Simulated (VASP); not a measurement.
Set up this calculation in VASP 6.6.1, as the native input.

- Task: single point
- Functional: PBE
- Potentials or basis: VASP PAW PBE potentials, release 64 (S, Zn)
- Cutoff: 500 eV
- k mesh: 6 × 6 × 6
- Occupations: fermi-dirac, width 0.1 eV
- Spin: no spin polarisation
- Dipole correction: no
- Further INCAR settings: ALGO = Normal; EDIFF = 1e-06; NBANDS = 16

The structure of ZnS lies in POSCAR:

```
ZnS
1.0
    0.0000000000      2.7218187210      2.7218187210
    2.7218187210      0.0000000000      2.7218187210
    2.7218187210      2.7218187210      0.0000000000
S Zn
1 1
Direct
    0.0000000000      0.0000000000      0.0000000000
    0.2500000000      0.2500000000      0.2500000000
```

The input as run:

INCAR

```
SYSTEM = ZnS
PREC = Accurate
ENCUT = 500
EDIFF = 1E-6
ISMEAR = -1
SIGMA = 0.1
LREAL = .FALSE.
LASPH = .TRUE.
NELM = 120
ALGO = Normal
ISIF = 2
LWAVE = .FALSE.
LCHARG = .FALSE.
GGA = PE
NBANDS = 16
GGA_COMPAT = .FALSE.
```

KPOINTS

```
Automatic mesh
0
G
  6 6 6
  0 0 0
```

Potentials or basis: VASP PAW PBE potentials, release 64 (S, Zn).

Command:

```bash
$ cat potpaw_PBE.64/S/POTCAR potpaw_PBE.64/Zn/POTCAR > POTCAR
$ mpirun -np 1 vasp_std > vasp.out
```

It gave:

| Item | Value |
| --- | --- |
| Pressure | 0.2 GPa |
| Band gap on the k mesh | 2.02 eV |

It took 9.2 s on 1 thread of Intel Xeon 8481C, with other jobs on the host, peak memory 0.15 GiB.
